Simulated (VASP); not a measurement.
Input of a VASP 6.6.1 run:

Contents of INCAR:

```
SYSTEM = Zn
PREC = Accurate
ENCUT = 400
EDIFF = 1E-6
ISMEAR = 1
SIGMA = 0.1
LREAL = .FALSE.
LASPH = .TRUE.
NELM = 120
ALGO = Normal
ISIF = 2
LWAVE = .FALSE.
LCHARG = .FALSE.
LDIPOL = .TRUE.
IDIPOL = 3
DIPOL = 0.5 0.5 0.377
GGA = PS
IVDW = 13
NBANDS = 84
GGA_COMPAT = .FALSE.
NELMDL = -8
```

Contents of KPOINTS:

```
regular mesh
0
G
  9 9 1
  0 0 0
```

The input POSCAR:

```
Zn
1.0
    0.0000000285      5.4129557815      0.0000000000
   -4.6877572306     -2.7064778661      0.0000000000
    0.0000000000      0.0000000000     24.7800028504
Zn
12
Direct
    0.1666666667      0.3333333333      0.2824858432
    0.1666666667      0.8333333333      0.2824858432
    0.6666666667      0.3333333333      0.2824858432
    0.6666666667      0.8333333333      0.2824858432
    0.3323684083      0.6681446745      0.3764062967
    0.3333333333      0.1666666667      0.3768960671
    0.8318553255      0.6642237337      0.3764062967
    0.8357762663      0.1676315917      0.3764062967
    0.1635246302      0.3303640553      0.4715582964
    0.1696359447      0.8331605749      0.4715582964
    0.6668394251      0.3364753698      0.4715582964
    0.6666666667      0.8333333333      0.4677009093
```

Potentials or basis: VASP PAW PBE potentials, release 64 (Zn).

The run is started by

```console
$ cat potpaw_PBE.64/Zn/POTCAR > POTCAR
$ mpirun -np 1 vasp_std > vasp.out
```

Task: What does it give for the dispersion energy per atom?

Result: -0.126 eV.

Task: Estimate the largest force.

Result: 0.091 eV/Å.

Forces in eV/Å, atoms in the order of the input:
```
Zn   0.002  0.008  0.018
Zn  -0.008 -0.003  0.018
Zn   0.006 -0.006  0.018
Zn   0.000  0.000  0.030
Zn   0.026  0.013  0.001
Zn   0.000  0.000 -0.017
Zn  -0.024  0.016  0.001
Zn  -0.002 -0.029  0.001
Zn  -0.036  0.018 -0.053
Zn   0.002 -0.040 -0.053
Zn   0.033  0.022 -0.053
Zn   0.000  0.000  0.091
```

Caveat: the PAW data sets were made with another functional, which shifts forces and pressure a little.

Cost: the PBEsol+D4 single point behind this (12 atoms in its input) needed 39 min on one MPI rank of Intel Xeon 8259CL. The host was shared with other jobs.
